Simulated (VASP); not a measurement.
# Si18CN24 (a cell with a defect) in VASP: further runs, part 2 of 2

VASP 6.6.1. The steps go on from the part before.

### 3 Single point, PBE

INCAR reads:

```
SYSTEM = Si18CN24
ALGO     = Normal         ! electronic algorithm
EDIFF    = 1E-7           ! SCF threshold, eV
ENCUT    = 520            ! plane-wave cutoff, eV
GGA      = PE             ! functional
ISIF     = 2              ! what is computed and relaxed
ISMEAR   = -1             ! smearing method
LASPH    = .TRUE.         ! aspherical terms in the spheres
LCHARG   = .FALSE.        ! write CHGCAR
LREAL    = Auto         
LWAVE    = .FALSE.        ! write WAVECAR
NBANDS   = 125            ! bands
NELM     = 60             ! most SCF steps
PREC     = Accurate       ! precision mode
SIGMA    = 0.01           ! smearing width, eV
```

KPOINTS reads:

```
Automatic mesh
0
Gamma
  1 1 1
  0.25 0.25 0.25
```

POSCAR reads:

```
Si18CN24
1.0
    7.6633883300      0.0000000000      0.0000000000
   -3.8316941700      6.6366889800      0.0000000000
    0.0000000000      0.0000000000      8.7784169900
Si N C
18 24 1
Direct
    0.2349312135      0.8268489026      0.2461947299
    0.4026084817      0.2312003779      0.0832555574
    0.8222020829      0.5933769101      0.0853980850
    0.1718992851      0.4064285682      0.2500022501
    0.5922462467      0.7693868155      0.2504146252
    0.7657376759      0.1740843971      0.0837105370
    0.2431791029      0.8472828871      0.5726199844
    0.4075079229      0.2357631953      0.4148155646
    0.8206238709      0.5934890142      0.4143248155
    0.1750351944      0.4115424134      0.5831914804
    0.5901783681      0.7692933955      0.5852804675
    0.7661112229      0.1739151862      0.4170896648
    0.2262127617      0.8234313852      0.9179447740
    0.4048342262      0.2375405876      0.7508236402
    0.8152597603      0.5933151323      0.7556095829
    0.1713765917      0.4073692482      0.9169883373
    0.5885233067      0.7674371988      0.9183098740
    0.7676457058      0.1749161372      0.7506253129
    0.3321279602      0.6657090627      0.2481236654
    0.6631140860      0.3325087264      0.0851913279
    0.9697104146      0.6733664955      0.2511943785
    0.2961938705      0.9703067327      0.0811305730
    0.6669596159      0.6995437053      0.0843640717
    0.3271579534      0.3004257102      0.2495386130
    0.0276852787      0.3319745745      0.0835428530
    0.7028832786      0.0306779481      0.2499560003
    0.3302817951      0.6733347025      0.5811716402
    0.6680667462      0.3363222243      0.4168440625
    0.9603500308      0.6673476810      0.5887722132
    0.3279197977      0.9794040401      0.4026781826
    0.6679563589      0.7014448039      0.4178371800
    0.3357775367      0.3088170933      0.5820601830
    0.0290989432      0.3330186192      0.4174625111
    0.6949760952      0.0309188815      0.5843972787
    0.3291868897      0.6674903726      0.9186700756
    0.6626153733      0.3311717645      0.7531051450
    0.9642954455      0.6682481300      0.9187842192
    0.2969912544      0.9704726287      0.7532280601
    0.6495274028      0.6862587675      0.7528312915
    0.3255618238      0.2999810607      0.9176860713
    0.0296321566      0.3353215748      0.7495422019
    0.6990238796      0.0296073841      0.9169346830
    0.0404178047     -0.0909646364      0.6191926182
```

Potentials or basis: VASP PAW PBE potentials, release 64 (Si, N, C).

Command:

```
cat potpaw_PBE.64/Si/POTCAR potpaw_PBE.64/N/POTCAR potpaw_PBE.64/C/POTCAR > POTCAR
mpirun -np 1 vasp_std > vasp.out
```

Run time: 8.6 min. Hardware: 1 thread of Intel Xeon 6975P-C (Granite Rapids), shared host; peak memory 0.64 GiB.

Results (log left out):

- Free energy: -345.4051 eV
- Pressure: 1.6 GPa
- Largest force: 0.322 eV/Å
- Band gap on the k mesh: 1.29 eV

Forces in eV/Å, atoms in the order of the input:
```
Si  -0.076 -0.089 -0.051
Si  -0.036  0.097 -0.027
Si   0.013 -0.033 -0.002
Si  -0.030  0.001 -0.006
Si   0.051 -0.075  0.010
Si   0.091  0.100 -0.012
Si  -0.093 -0.137 -0.081
Si  -0.006  0.100 -0.056
Si   0.079  0.007  0.066
Si  -0.041 -0.011 -0.003
Si   0.024 -0.098  0.005
Si   0.078  0.095  0.002
Si  -0.107 -0.086 -0.014
Si  -0.021  0.006  0.029
Si  -0.001 -0.071  0.007
Si  -0.034  0.012 -0.016
Si   0.012 -0.090  0.019
Si   0.081  0.115 -0.008
N   -0.001  0.006  0.000
N    0.036  0.008  0.017
N    0.114  0.131  0.020
N    0.042 -0.090 -0.018
N   -0.031  0.013 -0.002
N    0.029 -0.011 -0.006
N   -0.095 -0.098  0.001
N   -0.010  0.079 -0.010
N   -0.043 -0.010 -0.031
N    0.055  0.033  0.044
N    0.037  0.096 -0.042
N    0.049 -0.011 -0.024
N    0.019  0.087  0.032
N   -0.021 -0.025 -0.025
N   -0.085 -0.108 -0.034
N   -0.021  0.104 -0.019
N   -0.052  0.001 -0.021
N    0.042 -0.023  0.028
N    0.063  0.074 -0.001
N   -0.098  0.033 -0.041
N   -0.062 -0.070 -0.007
N   -0.002 -0.004 -0.002
N   -0.091 -0.076  0.015
N   -0.024  0.066 -0.007
C    0.166 -0.051  0.271
```

Stress tensor (GPa, compression positive):
```
 1.11  0.87 -1.22
 0.87  1.53 -0.53
-1.22 -0.53  2.19
```

Levels at points of the mesh, in eV from the valence-band top:
```csv
k point,band 96,band 97,band 98,band 99,band 100,band 101
"(0.25, 0.25, 0.25)",-1.72,-1.66,0.00,1.29,3.40,3.67
```

### 4 Single point, PBE

INCAR reads:

```
SYSTEM = Si18CN24
  ALGO = Normal
  EDIFF = 1E-7
  ENCUT = 520
  GGA = PE
  ISIF = 2
  ISMEAR = -1
  LASPH = .True.
  LCHARG = .False.
  LREAL = Auto
  LWAVE = .False.
  NBANDS = 125
  NELM = 80
  PREC = Accurate
  SIGMA = 0.01
```

KPOINTS is that of step 3.

POSCAR reads:

```
Si18CN24
1.0
    7.6633883300      0.0000000000      0.0000000000
   -3.8316941700      6.6366889800      0.0000000000
    0.0000000000      0.0000000000      8.7784169900
Si N C
18 24 1
Direct
    0.2264380645      0.8232572020      0.2494333548
    0.4026462882      0.2309680331      0.0841757689
    0.8222117609      0.5932321089      0.0821322342
    0.1713138146      0.4069999375      0.2503567560
    0.5884427485      0.7671920464      0.2489838433
    0.7656383433      0.1738424090      0.0836997150
    0.2431904326      0.8471802757      0.5943848425
    0.4050693967      0.2374221550      0.4166093960
    0.8153155033      0.5933378846      0.4118399712
    0.1750817650      0.4112996719      0.5841287792
    0.5901234159      0.7690613520      0.5820020860
    0.7676030613      0.1747285436      0.4167852819
    0.2349474369      0.8266790890      0.9210590029
    0.4074113404      0.2355885600      0.7526269266
    0.8206307489      0.5932235203      0.7533106490
    0.1718594898      0.4062367557      0.9173456910
    0.5922351705      0.7692117282      0.9168520941
    0.7660983645      0.1736979092      0.7503110193
    0.3290243367      0.6671052408      0.2485780754
    0.6631639926      0.3323566927      0.0822617564
    0.9643705422      0.6680971511      0.2486754733
    0.2965384788      0.9701107012      0.0861894577
    0.6670536221      0.6995104056      0.0829961713
    0.3255397008      0.2996693089      0.2496959307
    0.0276058943      0.3316057158      0.0838022392
    0.6991541444      0.0293634372      0.2503999300
    0.3302256646      0.6731055220      0.5861121664
    0.6629148006      0.3312168171      0.4143469152
    0.9603905714      0.6674921807      0.5787779284
    0.2983972385      0.9706442504      0.4139288444
    0.6491960834      0.6857600249      0.4145327118
    0.3358454033      0.3086448689      0.5852817206
    0.0296279205      0.3350226305      0.4178431036
    0.6949059176      0.0306913584      0.5829608010
    0.3321287601      0.6655378930      0.9190752740
    0.6680021842      0.3360665245      0.7505808858
    0.9697252078      0.6732376662      0.9163231832
    0.3270205136      0.9790698373      0.7644665328
    0.6681596462      0.7014124082      0.7495336582
    0.3272064463      0.3003324408      0.9179127637
    0.0290826208      0.3327038538      0.7499139090
    0.7025569966      0.0304599177      0.9173272367
    0.0396442841     -0.0920025033      0.5482227611
```

Command:

```
cat potpaw_PBE.64/Si/POTCAR potpaw_PBE.64/N/POTCAR potpaw_PBE.64/C/POTCAR > POTCAR
mpirun -np 1 vasp_std > vasp.out
```

Wall time 8.5 min (1 thread of Intel Xeon 6975P-C (Granite Rapids), shared host); peak memory 0.64 GiB.

Results (log left out):

```yaml
Free_energy: -345.4030 eV
Pressure: 1.6 GPa
Largest_force: 0.321 eV/Å
Band_gap_on_the_k_mesh: 1.24 eV
```

Forces in eV/Å, atoms in the order of the input:
```
Si  -0.115 -0.071  0.008
Si  -0.039  0.097  0.020
Si   0.014 -0.034 -0.007
Si  -0.036  0.012  0.018
Si   0.008 -0.095 -0.006
Si   0.099  0.096 -0.001
Si  -0.080 -0.122  0.096
Si  -0.018  0.012 -0.048
Si  -0.002 -0.079 -0.011
Si  -0.047 -0.012  0.010
Si   0.024 -0.097  0.015
Si   0.085  0.113 -0.008
Si  -0.079 -0.084  0.061
Si  -0.009  0.097  0.042
Si   0.067  0.004 -0.079
Si  -0.026  0.004  0.014
Si   0.053 -0.077  0.005
Si   0.080  0.092 -0.021
N   -0.024  0.000  0.021
N    0.030  0.013 -0.016
N    0.071  0.092  0.010
N    0.029 -0.094  0.013
N   -0.029  0.004 -0.010
N    0.002 -0.004  0.013
N   -0.094 -0.092 -0.004
N   -0.031  0.069  0.023
N   -0.046 -0.009  0.033
N    0.030 -0.022 -0.030
N    0.030  0.071  0.036
N   -0.119  0.007  0.036
N   -0.064 -0.059 -0.009
N   -0.022 -0.027  0.038
N   -0.092 -0.075 -0.017
N   -0.018  0.105  0.030
N   -0.002  0.000  0.002
N    0.056  0.035 -0.042
N    0.116  0.122 -0.013
N    0.076  0.001  0.036
N    0.013  0.081 -0.044
N    0.035 -0.014  0.006
N   -0.086 -0.104  0.023
N   -0.003  0.081  0.030
C    0.164 -0.035 -0.274
```

Stress tensor (GPa, compression positive):
```
1.14 0.88 1.20
0.88 1.54 0.53
1.20 0.53 2.19
```

Levels at points of the mesh, in eV from the valence-band top:
```tsv
k point	band 95	band 96	band 97	band 98	band 99	band 100	band 101	band 102
(0.25, 0.25, 0.25)	-1.83	-1.70	-1.69	0.00	1.26	3.49	3.55	3.68
```

### 5 Overview

```tsv
cell	gap on the mesh (eV)	pressure (GPa)	largest force (eV/Å)
as given, atomic positions A	2.11	1.2	0.49
as given, atomic positions B	1.29	1.6	0.32
as given, atomic positions C	1.24	1.6	0.32
```

Alike in all rows: task single point; level PBE; potentials or basis VASP PAW PBE potentials, release 64 (Si, N, C); no spin polarisation; k mesh 1 × 1 × 1, shifted; cutoff (eV) 520; smearing fermi-dirac 0.01 eV.

Absolute energies hang on the potentials; compare differences alone.
